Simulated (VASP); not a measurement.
Input of a VASP 6.6.1 run:

The input INCAR:

```
SYSTEM = GaP
ALGO     = Normal         ! electronic algorithm
EDIFF    = 1E-6           ! SCF threshold, eV
ENCUT    = 500            ! plane-wave cutoff, eV
GGA      = PS             ! functional
GGA_COMPAT= .FALSE.      
ISIF     = 2              ! what is computed and relaxed
ISMEAR   = 0              ! smearing method
LASPH    = .TRUE.         ! aspherical terms in the spheres
LCHARG   = .TRUE.         ! write CHGCAR
LELF     = .TRUE.         ! ELF
LREAL    = .FALSE.        ! projectors in reciprocal space
LVHAR    = .TRUE.       
LWAVE    = .FALSE.        ! write WAVECAR
NBANDS   = 16             ! bands
NELM     = 120            ! most SCF steps
PREC     = Accurate       ! precision mode
SIGMA    = 0.01           ! smearing width, eV
```

The input KPOINTS:

```
k-points
0
G
  4 4 4
  0 0 0
```

File POSCAR:

```
GaP
1.0
   -0.0138904123      2.7061331852      2.7312279073
    2.7061331852     -0.0138904123      2.7312279073
    2.6922427728      2.6922427728      0.0000000000
Ga P
1 1
Direct
   -0.0007490339     -0.0007490339      0.0007490339
    0.2507490339      0.2507490339      0.2492509661
```

Potentials or basis: VASP PAW PBE potentials, release 64 (Ga_d, P).

Command:

```sh
$ cat potpaw_PBE.64/Ga_d/POTCAR potpaw_PBE.64/P/POTCAR > POTCAR
$ mpirun -np 1 vasp_std > vasp.out
```

Problem. What does it give for the pressure?

Solution. 0.8 GPa.

Problem. Estimate the band gap on the k mesh.

Solution. 1.38 eV, indirect (least direct gap 1.77 eV).

Problem. Estimate the largest force.

Solution. 0.007 eV/Å.

Stress tensor (GPa, compression positive):
```
1.05 0.69 0.00
0.69 1.05 0.00
0.00 0.00 0.34
```

Caveat: the k points lie up to 0.50 Å⁻¹ apart; the PAW data sets were made with another functional, which shifts forces and pressure a little. A k mesh can miss the band edges.

The PBEsol single point behind this (2 atoms in its input) took 22 s (wall time) on one MPI rank of Intel Xeon 8259CL. The host was shared, so the time is rough.
